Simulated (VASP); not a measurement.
Crystal: SrNb.

```xyz
2
Lattice="2.0080 1.1593 4.0433 -2.0080 1.1593 4.0433 0.0000 -2.3186 4.0433" Properties=species:S:1:pos:R:3 pbc="T T T"
Sr    0.0000    0.0000    0.0000
Nb    0.0000    0.0000    6.0650
```

The cell was generated, and may not be a known phase.

- Program: VASP 6.6.1
- Task: relaxation of cell and atoms
- Functional: PBE
- Potentials or basis: VASP PAW PBE potentials, release 64 (Sr_sv, Nb_sv)
- Cutoff: 500 eV
- k mesh: 6 × 6 × 6
- Occupations: gaussian, width 0.2 eV
- Spin: no spin polarisation

At the start: pressure 2.5 GPa; volume 28.24 Å³/atom.

Question: Where does the relaxation end?

Answer: Over 13 steps the energy falls by 905.5 meV/atom and the volume is 26.33 Å³/atom (-6.7 %); space group R-3m (No. 166, to 0.1 Å) before and after.

The path:
```csv
step,energy change (eV),largest force (eV/Å),pressure (GPa),volume (Å³)
1,0.0000,0.0000,2.52,56.47
2,-0.3943,0.0000,-0.58,59.96
3,-1.1444,0.0000,-6.99,68.69
4,-1.3384,0.0000,-7.43,67.01
5,-1.4544,0.0000,-7.71,65.25
6,-1.4425,0.0000,-7.88,61.23
7,-1.4873,0.0000,-7.79,64.16
8,-1.6878,0.0000,-5.35,59.26
9,-1.8035,0.0000,-1.38,53.87
10,-1.8094,0.0000,0.11,52.32
11,-1.8094,0.0000,-0.12,52.54
12,-1.8102,0.0000,-0.12,52.58
13,-1.8109,0.0000,-0.13,52.67
```

Final structure:
```yaml
crystal:
  lattice:
    - [1.62510, 0.93825, 5.75675]
    - [-1.62510, 0.93825, 5.75675]
    - [0.00000, -1.87651, 5.75675]
  atoms:
    - { symbol: Sr, position: [0.00000, 0.00000, 0.00000] }
    - { symbol: Nb, position: [0.50000, 0.50000, 0.50000] }
```

Caveat: a cell axis changed by over 15 % at a fixed basis, so the end point is rough.

The PBE cell relaxation behind this (2 atoms in its input) took 8.5 min of wall time on one MPI rank of Intel Xeon 8481C. Command: `mpirun -np 1 vasp_std > vasp.out`. The host was shared with other jobs.
